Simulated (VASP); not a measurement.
Write the native input for VASP 6.6.1 that does the following.

* Task: single point
* Functional: PBE
* Potentials or basis: VASP PAW PBE potentials, release 64 (Lu, Al, N)
* Cutoff: 600 eV
* k mesh: 3 × 3 × 3
* Occupations: gaussian, width 0.15 eV
* Spin: no spin polarisation
* Dipole correction: no
* Further INCAR settings: ALGO = Normal; EDIFF = 1e-06; NBANDS = 59

The structure of Lu3AlN4 lies in POSCAR:

```
Lu3AlN4
1.0
   -2.8818842712      2.8818842712      2.8818842712
    2.8818842712     -2.8818842712      2.8818842712
    2.8818842712      2.8818842712     -2.8818842712
Lu Al N
3 1 4
Direct
    0.0000000000      0.5000000000      0.5000000000
    0.5000000000      0.0000000000      0.5000000000
    0.5000000000      0.5000000000      0.0000000000
    0.0000000000      0.0000000000      0.0000000000
    0.5000000000      0.5000000000      0.5000000000
    0.0000000000      0.0000000000      0.5000000000
    0.0000000000      0.5000000000      0.0000000000
    0.5000000000      0.0000000000      0.0000000000
```

The cell was generated, and may not be a known phase.

These files were run (other wordings do the same):

INCAR

```
SYSTEM = Lu3AlN4
PREC = Accurate ; ENCUT = 600
EDIFF = 1E-6 ; ISMEAR = 0
SIGMA = 0.15 ; LREAL = .FALSE.
LASPH = .TRUE. ; NELM = 120
ALGO = Normal ; ISIF = 2
LWAVE = .FALSE. ; LCHARG = .TRUE.
GGA = PE ; LELF = .TRUE.
LVHAR = .TRUE. ; NBANDS = 59
GGA_COMPAT = .FALSE.
```

KPOINTS

```
Automatic mesh
0
G
  3 3 3
  0 0 0
```

Potentials or basis: VASP PAW PBE potentials, release 64 (Lu, Al, N).

Launch:

```bash
$ cat potpaw_PBE.64/Lu/POTCAR potpaw_PBE.64/Al/POTCAR potpaw_PBE.64/N/POTCAR > POTCAR
$ mpirun -np 1 vasp_std > vasp.out
```

Results of the run:

| Item | Value |
| --- | --- |
| Pressure | 0.7 GPa |
| Band gap on the k mesh | 0.04 eV (least direct gap 0.10 eV) |

Caveat: the k points lie up to 0.51 Å⁻¹ apart; semilocal functionals underestimate gaps, and a narrow one can read as zero; spin-orbit coupling is left out, which moves the levels of the heavy elements; an odd mesh through Γ misses points on the zone boundary, where band edges can lie.

It took 2.2 min on 1 thread of Intel(R) Xeon(R) Processor (Emerald Rapids), on a shared host, peak memory 0.25 GiB.
